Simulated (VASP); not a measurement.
Wanted: the native input for a VASP 6.6.1 run.

* Task: single point
* Functional: PBEsol
* Potentials or basis: VASP PAW PBE potentials, release 64 (Zn, Se)
* Cutoff: 400 eV
* k mesh: 2 × 2 × 2, shifted
* Occupations: fermi-dirac, width 0.02 eV
* Spin: no spin polarisation
* Dipole correction: no
* Further INCAR settings: LREAL = Auto; ALGO = Normal; EDIFF = 1e-06; NBANDS = 86; ISYM = -1

The structure of ZnSe lies in POSCAR:

```
ZnSe
1.0
   -5.6676000000     -5.6676000000      0.0000000000
    0.0000000000     -5.6676000000      5.6676000000
   -5.6676000000      0.0000000000      5.6676000000
Zn Se
8 8
Direct
    0.5019052156     -0.0112963159      0.0105603783
    0.0019322112      0.0160355353     -0.0148671395
    0.5054331639      0.4926305667     -0.0090812690
   -0.0035757640      0.5053486485      0.0046040652
    0.4957987508     -0.0008626226      0.5131145458
   -0.0142327440     -0.0076491813      0.4971565566
    0.5078232409      0.5140588609      0.4986288729
   -0.0067082186      0.4960945550      0.4931395123
    0.3702082010      0.3805277366      0.3772552756
    0.8930403522      0.3563720975      0.3752158762
    0.3813629226      0.8715623015      0.3812312972
    0.8621042417      0.8841105583      0.3760168325
    0.3642431541      0.3779863611      0.8702208166
    0.8660407403      0.3826061296      0.8841531689
    0.3798134131      0.8762339438      0.8776904686
    0.8613988284      0.8722344555      0.8865733291
```

This cell differs from its parent crystal: dynamics (nvt langevin) at 200 K, volume x 1.0, from the last frame before.

One way to write it, as run:

INCAR

```
PREC = Accurate
ENCUT = 400
EDIFF = 1E-6
ISMEAR = -1
SIGMA = 0.02
LREAL = Auto
LASPH = True
NELM = 120
ALGO = Normal
ISIF = 2
LWAVE = False
LCHARG = True
GGA = PS
LELF = True
LVHAR = True
NBANDS = 86
GGA_COMPAT = False
ISYM = -1
```

KPOINTS

```
explicit points
4
Reciprocal
  0.25000000   0.25000000   0.25000000 2
  0.25000000   0.25000000   0.75000000 2
  0.25000000   0.75000000   0.25000000 2
  0.25000000   0.75000000   0.75000000 2
```

Potentials or basis: VASP PAW PBE potentials, release 64 (Zn, Se).

Run with:

```console
$ cat potpaw_PBE.64/Zn/POTCAR potpaw_PBE.64/Se/POTCAR > POTCAR
$ mpirun -np 1 vasp_std > vasp.out
```

Results of the run:

```json
{
 "Pressure": "-0.6 GPa",
 "Largest force": "1.123 eV/Å",
 "Band gap on the k mesh": "2.25 eV"
}
```

Caveat: the atoms stand as in a frame of molecular dynamics; the PAW data sets were made with another functional, which shifts forces and pressure a little; a shifted mesh leaves out Γ, where band edges can lie.

Wall time 2.2 min on 1 thread of AMD EPYC 9R45 (Zen 5), with other jobs on the host, peak memory 0.36 GiB.
